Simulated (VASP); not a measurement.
RbLi3:

```
Rb Li
1.0
     4.22917    0.00000    0.00000
     0.00000    4.22917    0.00000
     0.00000    0.00000    4.22917
Rb Li
1 3
Direct
  0.00000 0.00000 0.00000
  0.00000 0.50000 0.50000
  0.50000 0.00000 0.50000
  0.50000 0.50000 0.00000
```

```yaml
Program: VASP 6.6.1
Task: relaxation of cell and atoms
Functional: PBE
Potentials_or_basis: VASP PAW PBE potentials, release 64 (Rb_sv, Li_sv)
Cutoff: 750 eV
k_mesh: 4 × 4 × 4
Occupations: gaussian, width 0.1 eV
Spin: no spin polarisation
```

At the start: pressure 12.3 GPa; volume 18.91 Å³/atom.

Problem. Where does the relaxation end?

Solution. Over 5 steps the energy falls by 402.8 meV/atom and the volume is 35.45 Å³/atom (+87.5 %); space group Pm-3m (No. 221, to 0.1 Å) before and after.

The path:
| step | energy change (eV) | largest force (eV/Å) | pressure (GPa) | volume (Å³) |
| --- | --- | --- | --- | --- |
| 1 | 0.0000 | 0.0000 | 12.26 | 75.64 |
| 2 | -0.9222 | 0.0000 | 5.87 | 92.62 |
| 3 | -1.5061 | 0.0000 | 1.62 | 120.80 |
| 4 | -1.2448 | 0.0000 | -2.11 | 193.24 |
| 5 | -1.6111 | 0.0000 | 0.08 | 141.81 |

Final structure:
```cif
data_structure
_symmetry_space_group_name_H-M 'P 1'
_symmetry_Int_Tables_number 1
_cell_length_a 5.2148
_cell_length_b 5.2148
_cell_length_c 5.2148
_cell_angle_alpha 90.000
_cell_angle_beta 90.000
_cell_angle_gamma 90.000
_cell_volume 141.81
loop_
_atom_site_label
_atom_site_type_symbol
_atom_site_fract_x
_atom_site_fract_y
_atom_site_fract_z
_atom_site_occupancy
Rb1 Rb 0.00000 0.00000 0.00000 1
Li1 Li 0.00000 0.50000 0.50000 1
Li2 Li 0.50000 0.00000 0.50000 1
Li3 Li 0.50000 0.50000 0.00000 1
```

Caveat: the k points lie up to 0.30 Å⁻¹ apart in the final cell, too coarse for converged energies and pressures of a metal; the volume moved by over 15 % at a fixed basis, so the end points are rough.

Time and hardware: the PBE cell relaxation behind this (4 atoms in its input) took 1.8 min of wall time on one MPI rank of Intel Xeon 8481C. Command: `mpirun -np 1 vasp_std > vasp.out`. The host was shared with other jobs.
